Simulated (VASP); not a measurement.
Here is a VASP 6.6.1 calculation.

The input POSCAR:

```
B17N15
1.0
   -3.6241103844      3.6241103844     -3.6241103844
    3.6241103844      3.6241103844      3.6241103844
    3.6241103844     -3.6241103844     -3.6241103844
B N
17 15
Direct
    0.0047798630      0.0048259076      0.0041858986
   -0.0023925775      0.2472113957      0.7518946199
   -0.0024421445      0.5009510122      0.4983288086
    0.0049627340      0.7532554470      0.2559752793
    0.2514014212     -0.0003677035      0.7493737955
    0.2295252502      0.2550150827      0.5056166496
    0.2512526737      0.4984621572      0.2506067205
    0.2560375930      0.7552397735      0.0063371416
    0.5048365604     -0.0135901382      0.5128941255
    0.5043299385      0.2617917650      0.2372100798
    0.4989052786      0.5030847325     -0.0006397860
    0.4989184688      0.7483599946      0.7541695093
    0.7470168832      0.0014239838      0.2525416403
    0.7511039476      0.2471755145     -0.0006187052
    0.7888739497      0.5384934561      0.7895484999
    0.7512421040      0.7483467146      0.4982971790
    0.4734489468      0.2116188858      0.4631541654
   -0.0001525651     -0.0011713534      0.2498757999
    0.0004320737      0.2487828865      0.0005510474
   -0.0030692636      0.4972804432      0.7483370239
    0.0004748342      0.7494994342      0.4998800023
    0.2474798668     -0.0023344586     -0.0036204574
    0.2492440742      0.2509446057      0.7528579036
    0.2489410791      0.5019576240      0.5019326559
    0.2473959474      0.7451503542      0.2486251757
    0.5014008190     -0.0058767406      0.7564583979
    0.5013389315      0.5053565729      0.2452523971
    0.5001312884      0.7503270528      0.0014000407
    0.7540759995     -0.0027451097      0.5029433297
    0.7538405253      0.2518673451      0.2486450745
    0.7480616628      0.4975855794     -0.0028866530
    0.7480992414      0.7460280315      0.7486684363
```

The input INCAR.step1:

```
SYSTEM = B17N15
ALGO = Normal ; EDIFF = 1E-5
ENCUT = 580 ; GGA = PE
GGA_COMPAT = .FALSE. ; ISMEAR = -1
ISPIN = 2 ; LASPH = .TRUE.
LCHARG = .FALSE. ; LREAL = Auto
LWAVE = .TRUE. ; MAGMOM = 0 0.01 0.01 0 0 0.1 0 0 0.02 0.02 0 0 0.01 0 0 0 0.19 0.04 0.01 0.01 0.01 0.01 0.03 0.03 0.01 0 0 0.01 0.04 0.04 0 0
NBANDS = 89 ; NELECT = 125.0
NELM = 200 ; NUPDOWN = 1.0
PREC = Accurate ; SIGMA = 0.01
```

File INCAR.step2:

```
SYSTEM = B17N15
ALGO = Normal ; EDIFF = 1E-6
ENCUT = 580 ; GGA_COMPAT = .FALSE.
ISIF = 2 ; ISMEAR = -1
ISPIN = 2 ; ISTART = 1
LASPH = .TRUE. ; LCHARG = .TRUE.
LELF = .TRUE. ; LMIXTAU = .TRUE.
LORBIT = 11 ; LREAL = Auto
LVHAR = .TRUE. ; LWAVE = .FALSE.
MAGMOM = 0 0.01 0.01 0 0 0.1 0 0 0.02 0.02 0 0 0.01 0 0 0 0.19 0.04 0.01 0.01 0.01 0.01 0.03 0.03 0.01 0 0 0.01 0.04 0.04 0 0 ; METAGGA = R2SCAN
NBANDS = 89 ; NELECT = 125.0
NELM = 200 ; NUPDOWN = 1.0
PREC = Accurate ; SIGMA = 0.01
```

The input KPOINTS:

```
Automatic mesh
0
Gamma
  1 1 1
  0.25 0.25 0.25
```

Potentials or basis: VASP PAW PBE potentials, release 64 (B, N).

The run is started by

```console
$ cat potpaw_PBE.64/B/POTCAR potpaw_PBE.64/N/POTCAR > POTCAR
$ cp INCAR.step1 INCAR
$ mpirun -np 1 vasp_std > vasp.out
$ cp INCAR.step2 INCAR
$ mpirun -np 1 vasp_std > vasp.out
```

(1) Predict the largest force.

## Answers

(1) 0.290 eV/Å.

Caveat: the k points lie up to 1.23 Å⁻¹ apart, too coarse for converged energies, forces and pressures; the cell carries a net charge on a neutralising background, which shifts energy and pressure; the PAW data sets were made with another functional, which shifts forces and pressure a little; the total moment is fixed, so each spin has its own Fermi level and the state may be an excited one.

The r2SCAN single point behind this (32 atoms in its input) took 7.5 min of wall time on one MPI rank of Intel Xeon 8259CL. The host was shared with other jobs.
